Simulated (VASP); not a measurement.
# Y: single point with PBEsol

Crystal: Y.

```
Y
1.0
     3.18683    0.00000    0.00000
     0.00000    3.18683    0.00000
     0.00000    0.00000    3.18683
Y
1
Cartesian
  0.0000 0.0000 0.0000
```

This isn't the form of Y at room conditions, which is hcp.

```json
{
 "Program": "VASP 6.6.1",
 "Task": "single point",
 "Functional": "PBEsol",
 "Potentials or basis": "VASP PAW PBE potentials, release 64 (Y_sv)",
 "Cutoff": "500 eV",
 "k mesh": "8 × 8 × 8",
 "Occupations": "fermi-dirac, width 0.05 eV",
 "Spin": "no spin polarisation"
}
```

The pressure is -0.1 GPa and the band gap on the k mesh is zero (an odd number of electrons rules out a gap without spin polarisation).

Levels at points of the mesh, in eV from the Fermi level:
```tsv
k point	band 2	band 3	band 4	band 5	band 6	band 7	band 8	band 9	band 10	band 11
(0.00, 0.00, 0.00)	-22.37	-22.37	-22.37	-4.59	-0.71	-0.71	5.61	5.61	5.61	10.62
(0.50, 0.00, 0.00)	-23.25	-22.29	-22.29	-1.77	0.05	0.13	2.90	2.90	5.90	8.25
(0.50, 0.50, 0.00)	-23.12	-23.12	-22.21	-2.04	0.18	3.50	3.50	3.88	3.88	7.30
(0.50, 0.50, 0.50)	-23.00	-23.00	-23.00	-0.69	-0.69	-0.69	5.65	7.49	7.49	8.44
```

Wall time 5.9 s on 1 thread of Intel Xeon 8481C, with other jobs on the host, peak memory 0.15 GiB.

Caveat: the PAW data sets were made with another functional, which shifts forces and pressure a little.
